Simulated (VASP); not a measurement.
Input of a VASP 6.6.1 run:

The input INCAR:

```
PREC = Accurate
ENCUT = 600
EDIFF = 1E-6
ISMEAR = 0
SIGMA = 0.1
LREAL = F
LASPH = T
NELM = 60
ALGO = Normal
ISIF = 3
LWAVE = F
LCHARG = F
GGA = PE
IBRION = 2
NSW = 80
EDIFFG = -0.025
```

The input KPOINTS:

```
regular mesh
0
Gamma
  4 2 2
```

Contents of POSCAR:

```
PbSe
1.0
    4.3912240290      0.0250145265      0.0065672838
    0.0433264308      7.5364237412     -0.0395682611
    0.0117600686     -0.0409082034      7.5357119492
Pb Se
4 4
Direct
    0.4326238544      0.1546739970      0.7437141627
    0.0406939495      0.6770519166      0.7566305896
    0.9428643005      0.3407419954      0.2486119323
    0.5074937238      0.8231345366      0.2487418568
    0.0017879955      0.0327989637      0.0058400997
    0.5030863166      0.4862029710      0.0209500460
    0.0365646874     -0.0246718883      0.5010520619
    0.5348851723      0.5100675080      0.4744592510
```

Potentials or basis: VASP PAW PBE potentials, release 64 (Pb_d, Se).

Launch:

```bash
$ cat potpaw_PBE.64/Pb_d/POTCAR potpaw_PBE.64/Se/POTCAR > POTCAR
$ mpirun -np 1 vasp_std > vasp.out
```

Question: Estimate the relaxed cell.

Answer: a = 4.271 Å, b = 7.634 Å, c = 7.843 Å, α = 89.97°, β = 89.80°, γ = 89.89°.

Question: Predict the relaxed volume.

Answer: 31.97 Å³/atom.

Question: Estimate the space group after relaxing (to 0.1 Å).

Answer: Pnma (No. 62).

Final structure:
```
Pb Se
1.0
     4.27114    0.00365    0.00731
     0.00799    7.63401    0.00271
     0.01390    0.00160    7.84327
Pb Se
4 4
Direct
  0.50337 0.17218 0.78222
  0.99672 0.67231 0.71718
  0.00057 0.32773 0.21763
  0.49817 0.82769 0.28237
  0.00346 0.01598 0.99090
  0.50253 0.48428 0.00962
  0.99642 0.98450 0.49073
  0.49876 0.51533 0.50934
```

Timing: the PBE cell relaxation behind this (8 atoms in its input) took 31 min of wall time on one MPI rank of Intel Xeon 6975P-C (Granite Rapids). The host was shared, so the time is rough.
